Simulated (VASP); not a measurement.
# P (Immm) in VASP: a series of runs

P is run at these levels: PBE; tasks: relaxation of cell and atoms, single point.

Everything below comes from runs of VASP 6.6.1. Logs are shortened: lines on timing, memory, paths and dates and some standing lists are left out, and cuts for length are marked.

## 1. The cell of the first run

Symmetry: Immm, No. 71, orthorhombic system. Conventional cell: a = 4.499 Å, b = 4.864 Å, c = 5.661 Å, α = 90.00°, β = 90.00°, γ = 90.00°. Within 3.4 Å of P (site symmetry mmm) lie 8 P at 2.43 to 3.31 Å. Within 3.0 Å of P (site symmetry mmm) lie 4 P at 2.25 to 2.83 Å. P (site symmetry mmm) has 4 P at 2.25 to 2.43 Å within 3.0 Å.

The cell was generated, and may not be a known phase.

## 2. Relaxation of cell and atoms, PBE

The input, INCAR:

```
SYSTEM = P
  PREC = Accurate
  ENCUT = 500
  EDIFF = 1E-7
  ISMEAR = 0
  SIGMA = 0.1
  LREAL = .False.
  LASPH = .True.
  NELM = 120
  ALGO = Normal
  ISIF = 3
  LWAVE = .False.
  LCHARG = .False.
  GGA = PE
  IBRION = 2
  NSW = 90
  EDIFFG = -0.04
  GGA_COMPAT = .False.
  NELMIN = 4
```

The input, KPOINTS:

```
regular mesh
0
Gamma
  6 6 6
  0 0 0
```

The input, POSCAR:

```
P
1.0
   -2.2495281300      2.4319481600      2.8305814800
    2.2495281300     -2.4319481600      2.8305814800
    2.2495281300      2.4319481600     -2.8305814800
P
3
Direct
    0.0000000000      0.5000000000      0.5000000000
    0.5000000000      0.0000000000      0.5000000000
    0.5000000000      0.5000000000      0.0000000000
```

Potentials or basis: VASP PAW PBE potentials, release 64 (P).

Launch:

```bash
> cat potpaw_PBE.64/P/POTCAR > POTCAR
> mpirun -np 1 vasp_std > vasp.out
```

OUTCAR:

```text
SYSTEM = P
   PREC = Accurate
   ENCUT = 500
   EDIFF = 1E-7
   ISMEAR = 0
   LREAL = .False.
   LASPH = .True.
   NELM = 120
   ISIF = 3
   GGA = PE
   IBRION = 2
   NSW = 90
   EDIFFG = -0.04
   NELMIN = 4

 ion  position               nearest neighbor table
   1  0.000  0.500  0.500-   3 2.43   3 2.43   2 2.83   2 2.83
   2  0.500  0.000  0.500-   3 2.25   3 2.25   1 2.83   1 2.83
   3  0.500  0.500  0.000-   2 2.25   2 2.25   1 2.43   1 2.43

  LATTYP: Found a body centered orthorhombic cell.
 ALAT       =     4.4990562600
 B/A-ratio  =     1.0810925756
 C/A-ratio  =     1.2583001040

  Lattice vectors:

 A1 = (  -2.2495281300,   2.4319481600,   2.8305814800)
 A2 = (   2.2495281300,  -2.4319481600,   2.8305814800)
 A3 = (   2.2495281300,   2.4319481600,  -2.8305814800)

Analysis of symmetry for initial positions (statically):
=====================================================================
 Subroutine PRICEL returns:
 Original cell was already a primitive cell.

 Routine SETGRP: Setting up the symmetry group for a
 body centered orthorhombic supercell.

 Subroutine GETGRP returns: Found  8 space group operations
 (whereof  8 operations were pure point group operations)
 out of a pool of  8 trial point group operations.

The static configuration has the point symmetry D_2h.

Analysis of symmetry for dynamics (positions and initial velocities):
=====================================================================
 Subroutine PRICEL returns:
 Original cell was already a primitive cell.

 Routine SETGRP: Setting up the symmetry group for a
 body centered orthorhombic supercell.

 Subroutine GETGRP returns: Found  8 space group operations
 (whereof  8 operations were pure point group operations)
 out of a pool of  8 trial point group operations.

The dynamic configuration has the point symmetry D_2h.

 Subroutine INISYM returns: Found  8 space group operations
 (whereof  8 operations are pure point group operations),
 and found     1 'primitive' translations

----------------------------------------------------------------------------------------

                                     Primitive cell

  volume of cell :      61.9415

  direct lattice vectors                    reciprocal lattice vectors
    -2.249528130  2.431948160  2.830581480     0.000000000  0.205596488  0.176642151
     2.249528130 -2.431948160  2.830581480     0.222268836  0.000000000  0.176642151
     2.249528130  2.431948160 -2.830581480     0.222268836  0.205596488  0.000000000

  length of vectors
     4.357400621  4.357400621  4.357400621     0.271057863  0.283911756  0.302776075

  position of ions in fractional coordinates (direct lattice)
     0.000000000  0.500000000  0.500000000
     0.500000000  0.000000000  0.500000000
     0.500000000  0.500000000  0.000000000

  ion indices of the primitive-cell ions
   primitive index   ion index
                 1           1
                 2           2
                 3           3

----------------------------------------------------------------------------------------

 KPOINTS: regular mesh

Automatic generation of k-mesh.
 Grid dimensions read from file:
 generate k-points for:    6    6    6

 Generating k-lattice:

  Cartesian coordinates                     Fractional coordinates (reciprocal lattice)
     0.000000000  0.034266081  0.029440358     0.166666667  0.000000000  0.000000000
     0.037044806  0.000000000  0.029440358     0.000000000  0.166666667  0.000000000
     0.037044806  0.034266081  0.000000000     0.000000000  0.000000000  0.166666667

  Length of vectors
     0.045176311  0.047318626  0.050462679

  Shift w.r.t. Gamma in fractional coordinates (k-lattice)
     0.000000000  0.000000000  0.000000000

 Subroutine IBZKPT returns following result:
 ===========================================

 Found     46 irreducible k-points:

 Following reciprocal coordinates:
            Coordinates               Weight
  0.000000  0.000000  0.000000      1.000000
  0.166667 -0.000000  0.000000      4.000000
  0.333333 -0.000000  0.000000      4.000000
  0.500000 -0.000000  0.000000      2.000000
 -0.000000  0.166667  0.000000      4.000000
  0.166667  0.166667  0.000000      8.000000
[... 16 lines left out ...]
 -0.166667  0.166667  0.166667      2.000000
  0.166667  0.333333  0.166667      4.000000
 [... further k-points ...]
   k-points           NKPTS =     46   k-points in BZ     NKDIM =     46   number of bands    NBANDS=     11
   number of dos      NEDOS =    301   number of ions     NIONS =      3
   total plane-waves  NPLWV =  32768
   dimension x,y,z NGX =    32 NGY =   32 NGZ =   32
   dimension x,y,z NGXF=    64 NGYF=   64 NGZF=   64
   ions per type =               3
   NGX,Y,Z   is equivalent  to a cutoff of  12.21, 12.21, 12.21 a.u.
   NGXF,Y,Z  is equivalent  to a cutoff of  24.42, 24.42, 24.42 a.u.
 SYSTEM =  P
   PREC   = accura    normal or accurate (medium, high low for compatibility)
   ISTART =      0    job   : 0-new  1-cont  2-samecut
   ICHARG =      2    charge: 1-file 2-atom 10-const
   ISPIN  =      1    spin polarized calculation?
   LNONCOLLINEAR =      F non collinear calculations
   LSORBIT =      F    spin-orbit coupling
   LASPH  =      T    aspherical Exc in radial PAW
   ENCUT  =  500.0 eV  36.75 Ry    6.06 a.u.   7.94  7.94  7.94*2*pi/ulx,y,z
   NELM   =    120;   NELMIN=  4; NELMDL= -5     # of ELM steps
   EDIFF  = 0.1E-06   stopping-criterion for ELM
   LREAL  =      F    real-space projection
   EDIFFG = -.4E-01   stopping-criterion for IOM
   NSW    =     90    number of steps for IOM
   IBRION =      2    ionic relax: 0-MD 1-quasi-New 2-CG
   NFREE  =      1    steps in history (QN), initial steepest desc. (CG)
   ISIF   =      3    stress and relaxation
   ISYM   =      2    0-nonsym 1-usesym 2-fastsym
   POTIM  = 0.5000    time-step for ionic-motion
   TEBEG  =    0.0;   TEEND  =   0.0 temperature during run
   PSTRESS=    0.0 pullay stress
   NELECT =      15.0000    total number of electrons
   NUPDOWN=      -1.0000    fix difference up-down
   EMIN   =  10.00;   EMAX   =-10.00  energy-range for DOS
   EFERMI =   0.00;   METHOD = LEGACY
   ISMEAR =     0;   SIGMA  =   0.10  broadening in eV -4-tet -1-fermi 0-gaus
   EFERMI_NEDOS =   21; number of points for ismear=-14 and -15
   IALGO  =     38    algorithm
   IMIX   =      4    mixing-type and parameters
     AMIX     =   0.40;   BMIX     =  1.00
     AMIX_MAG =   1.60;   BMIX_MAG =  1.00
  volume/ion in A,a.u.               =      20.65       139.33
  Fermi-wavevector in a.u.,A,eV,Ry     =   1.020418  1.928310 14.167106  1.041253
  Thomas-Fermi vector in A             =   2.153986
   LORBIT       =      0    0 simple, 1 ext, 2 COOP (PROOUT), +10 PAW based schemes
   GGA     = PE    functional components
   LHFCALC =     F    Hartree Fock is set to
   AEXX    =    0.0000 exact exchange contribution
   IVDW    =     0    specifies the selected vdW correction
   LEPSILON=     F    determine dielectric tensor
   LRPA    =     F    only Hartree local field effects (RPA)
 conjugate gradient relaxation of ions
 non-spin polarized calculation
 Gauss-broadening in eV      SIGMA  =   0.10
  energy-cutoff  :      500.00
  volume of cell :       61.94
 maximum number of plane-waves:      1591
   NGX = 15   NGY = 15   NGZ = 15

--------------------------------------- Ionic step        1  -------------------------------------------

 number of electron      15.0000001 magnetization

 Free energy of the ion-electron system (eV)
  ---------------------------------------------------
  ext. energy  EPLUGINS =         0.00000000
  ---------------------------------------------------
  free energy    TOTEN  =       -13.56066017 eV

  energy without entropy =      -13.55491054  energy(sigma->0) =      -13.55778536

 E-fermi :   4.9920     XC(G=0):  -9.6510

 val. band max:        4.9839964221   @ k =  -0.0000   0.1667   0.0000
 cond. band min:       5.0628622699   @ k =  -0.3333   0.5000   0.3333
 fundamental gap:      0.0788658478
 Fermi energy:         4.9920280039

 k-point     1 :       0.0000    0.0000    0.0000
  band No.  band energies     occupation
      1      -9.0950      2.00000
      2      -2.6672      2.00000
      3      -0.6020      2.00000
      4      -0.3446      2.00000
      5       0.0291      2.00000
      6       2.0548      2.00000
      7       4.4005      2.00000
      8       5.0638      0.31003
      9       5.1452      0.03026
     10       8.4426      0.00000
     11       8.8502      0.00000
[... 309 lines left out ...]
 k-point    24 :       0.1667    0.3333    0.1667
  band No.  band energies     occupation
      1      -6.8184      2.00000
      2      -5.9672      2.00000
      3      -4.7157      2.00000
      4       1.1023      2.00000
      5       2.7741      2.00000
      6       3.7577      2.00000
      7       4.3165      2.00000
      8       5.2540      0.00021
      9       6.4664      0.00000
     10       6.7471      0.00000
     11       7.4627      0.00000

 [... further k-points ...]
[... 5 lines left out ...]
  --------------------------------------------------------------------------------------
  -------------------------------------------------------------------------------------
  Total        0.5916663     -4.3282715     -3.7105491      0.0000000      0.0000000      0.0000000
  in kB       15.3040381   -111.9550485    -95.9770452      0.0000000      0.0000000      0.0000000
  external PRESSURE =     -64.2093519 kB  Pullay stress =       0.0000000 kB
[... 92 lines left out ...]
  FREE ENERGIE OF THE ION-ELECTRON SYSTEM (eV)
  ---------------------------------------------------
  free  energy   TOTEN  =       -13.9234768181 eV

  energy  without entropy=      -13.9207368830  energy(sigma->0) =      -13.92210685

[... ionic steps 4 to 8 ...]

--------------------------------------- Ionic step        9  -------------------------------------------

 number of electron      14.9999999 magnetization

------------------------ aborting loop because EDIFF is reached ----------------------------------------

  FORCE on cell =-STRESS in cart. coord.  units (eV):
  Direction    XX          YY          ZZ          XY          YZ          ZX
  --------------------------------------------------------------------------------------
  -------------------------------------------------------------------------------------
  Total       -0.5444853     -0.6011081     -0.1182633      0.0000000      0.0000000      0.0000000
  in kB      -16.8407590    -18.5920839     -3.6578458      0.0000000      0.0000000      0.0000000
  external PRESSURE =     -13.0302296 kB  Pullay stress =       0.0000000 kB
[... 59 lines left out ...]
  energy  without entropy=      -14.1022220639  energy(sigma->0) =      -14.10616566

--------------------------------------- Ionic step       11  -------------------------------------------

 number of electron      15.0000001 magnetization

 Free energy of the ion-electron system (eV)
  ---------------------------------------------------
  ext. energy  EPLUGINS =         0.00000000
  ---------------------------------------------------
  free energy    TOTEN  =       -14.11027619 eV

  energy without entropy =      -14.10242046  energy(sigma->0) =      -14.10634832

 E-fermi :   7.3753     XC(G=0): -10.5218

 val. band max:        7.3457670166   @ k =   0.3333  -0.3333   0.3333
 cond. band min:       7.5206317147   @ k =   0.1667   0.1667   0.0000
 fundamental gap:      0.1748646981
 Fermi energy:         7.3753082137

 k-point     1 :       0.0000    0.0000    0.0000
  band No.  band energies     occupation
      1      -8.2129      2.00000
      2       1.1341      2.00000
      3       1.1377      2.00000
      4       2.0994      2.00000
      5       2.0994      2.00000
      6       2.1026      2.00000
      7       6.7911      2.00000
      8       6.7920      2.00000
      9       6.7920      2.00000
     10      10.0634      0.00000
     11      10.0635      0.00000
[... 309 lines left out ...]
 k-point    24 :       0.1667    0.3333    0.1667
  band No.  band energies     occupation
      1      -5.3204      2.00000
      2      -4.5115      2.00000
      3      -3.3034      2.00000
      4       2.2055      2.00000
      5       4.5750      2.00000
      6       6.1859      2.00000
      7       7.2498      1.92421
      8       7.7938      0.00000
      9       8.9230      0.00000
     10       9.0539      0.00000
     11      10.0468      0.00000

 [... further k-points ...]
[... 5 lines left out ...]
  --------------------------------------------------------------------------------------
  -------------------------------------------------------------------------------------
  Total       -0.0031780     -0.0012859     -0.0089202     -0.0000000      0.0000000      0.0000000
  in kB       -0.0998245     -0.0403912     -0.2801896     -0.0000000      0.0000000      0.0000000
  external PRESSURE =      -0.1401351 kB  Pullay stress =       0.0000000 kB
[... 18 lines left out ...]
  FREE ENERGIE OF THE ION-ELECTRON SYSTEM (eV)
  ---------------------------------------------------
  free  energy   TOTEN  =       -14.1102761886 eV

  energy  without entropy=      -14.1024204557  energy(sigma->0) =      -14.10634832

 reached required accuracy - stopping structural energy minimisation
```

It took 2.2 min on 1 thread of Intel Xeon (Emerald Rapids), shared host; peak memory 0.18 GiB.

What came out:

```yaml
Free_energy: -14.1103 eV
Relaxed_volume: 17.00 Å³/atom
Relaxed_cell: a = 4.047 Å, b = 4.047 Å, c = 4.047 Å, α = 109.48°, β = 109.48°, γ = 109.46°
Space_group_after_relaxing_to_0.1_Å: Im-3m (No. 229)
Energy_gained_by_relaxing: 183.2 meV/atom
Ionic_steps: 11
Pressure_after_relaxing: 0.0 GPa
Band_gap_on_the_k_mesh: zero (an odd number of electrons rules out a gap without spin polarisation)
```

Step by step:
```tsv
step	energy change (eV)	largest force (eV/Å)	pressure (GPa)	volume (Å³)
1	0.0000	0.0000	-6.42	61.94
2	-0.3548	0.0000	-1.37	54.71
3	-0.3628	0.0000	-0.10	53.71
4	-0.4590	0.0000	-0.09	52.09
5	-0.5316	0.0000	1.42	50.25
6	-0.0881	0.0000	13.38	46.24
7	-0.5380	0.0000	1.92	49.93
8	-0.5389	0.0000	2.39	49.67
9	-0.5447	0.0000	-1.30	51.80
10	-0.5494	0.0000	0.13	50.92
11	-0.5496	0.0000	-0.01	51.01
```

Final structure:
```xyz
3
Lattice="-2.3361 2.3361 2.3367 2.3361 -2.3361 2.3367 2.3361 2.3361 -2.3367" Properties=species:S:1:pos:R:3 pbc="T T T"
P     2.3361    0.0000    0.0000
P     2.3361    0.0000    2.3367
P     0.0000    0.0000    2.3367
```

Caveat: the volume moved by over 15 % at a fixed basis, so the end points are rough; an odd number of electrons without spin polarisation forces a metal; a magnetic or distorted state may lie lower.

## 3. Single point, PBE

The input, INCAR:

```
SYSTEM = P
  PREC = Accurate
  ENCUT = 500
  EDIFF = 1E-6
  ISMEAR = 0
  SIGMA = 0.1
  LREAL = .False.
  LASPH = .True.
  NELM = 120
  ALGO = Normal
  ISIF = 2
  LWAVE = .False.
  LCHARG = .False.
  GGA = PE
  NBANDS = 14
  GGA_COMPAT = .False.
```

The input, KPOINTS:

```
Automatic mesh
0
Gamma
  6 6 6
  0 0 0
```

POSCAR is that of step 2.

Potentials or basis: VASP PAW PBE potentials, release 64 (P).

Launch:

```bash
> cat potpaw_PBE.64/P/POTCAR > POTCAR
> mpirun -np 1 vasp_std > vasp.out
```

It took 18 s on 1 thread of Intel Xeon 8481C, shared host; peak memory 0.18 GiB.

Results (log left out):

- Free energy: -13.5607 eV
- Pressure: -6.4 GPa
- Band gap on the k mesh: zero (an odd number of electrons rules out a gap without spin polarisation)

Stress tensor (GPa, compression positive):
```
  1.53   0.00   0.00
  0.00 -11.19   0.00
  0.00   0.00  -9.60
```

Levels at points of the mesh, in eV from the Fermi level:
```tsv
k point	band 6	band 7	band 8	band 9	band 10	band 11
(0.00, 0.00, 0.00)	-2.94	-0.59	0.07	0.15	3.45	3.86
(0.50, 0.00, 0.00)	-1.45	-1.10	-0.79	0.86	1.59	2.54
(0.00, 0.50, 0.00)	-1.55	-1.04	-0.81	1.87	1.96	2.39
(0.50, 0.50, 0.00)	-1.79	-0.48	0.67	1.99	2.23	3.28
(0.50, 0.50, 0.50)	-5.24	0.63	1.13	2.24	4.70	5.93
```

Caveat: the stress differs along the axes, from -11 to 2 GPa; an odd number of electrons without spin polarisation forces a metal; a magnetic or distorted state may lie lower.

The gap in the log of VASP goes by the Fermi energy; the results here count the filled bands.